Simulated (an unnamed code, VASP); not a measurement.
**K in VASP and in the unnamed code**

```
K
1.0
     4.26512   -4.25883    0.00000
     4.26512    4.25883    0.00000
     0.00000    0.00000   11.14549
K
5
Direct
  0.50000 0.00000 0.30925
  0.00000 0.50000 0.69075
  0.00000 0.50000 0.30925
  0.50000 0.00000 0.69075
  0.00000 0.00000 0.00000
```

Alike in both runs: functional PBEsol; k mesh 6 × 6 × 4; occupations gaussian, width 0.1 eV; no spin polarisation.

The unnamed code relaxed the structure, and its values are those at the end. VASP's run is a single point on that final structure, the one shown.

```csv
,VASP,unnamed code
version,VASP 6.6.1,unnamed code
potentials or method,"VASP PAW PBE potentials, release 64 (K_sv)","scalar-relativistic, plane waves, PAW"
plane-wave cutoff (eV),520,420
valence electrons in the cell,45,45
```

```csv
,VASP,unnamed code,unnamed code less VASP
gap on the k mesh at the Fermi level (eV),none,none,-
pressure (GPa),0.0,0.0,+0.01
```

VASP's potentials were made for PBE, not for PBEsol. A gap of «none» marks a metal or a gap that the smearing closes.

Run times:

|  | VASP | unnamed code |
| --- | --- | --- |
| wall time | not given | 132 s |
| run on | 1 core | 1 thread |
| processor | Intel Xeon 6975P-C (Granite Rapids) | AMD EPYC 9R45 (Zen 5) |
| launch command | `mpirun -np 1 vasp_std > vasp.out` | `dft run input.yaml --threads 1 --pin off --max-ram 2560MiB --backend cpu --events-out ev --progress --plain --runs-dir out` |

Each run was timed once on a shared host, so it is rough. The unnamed code's time covers its whole relaxation, of 19 steps. The unnamed code was a development build.
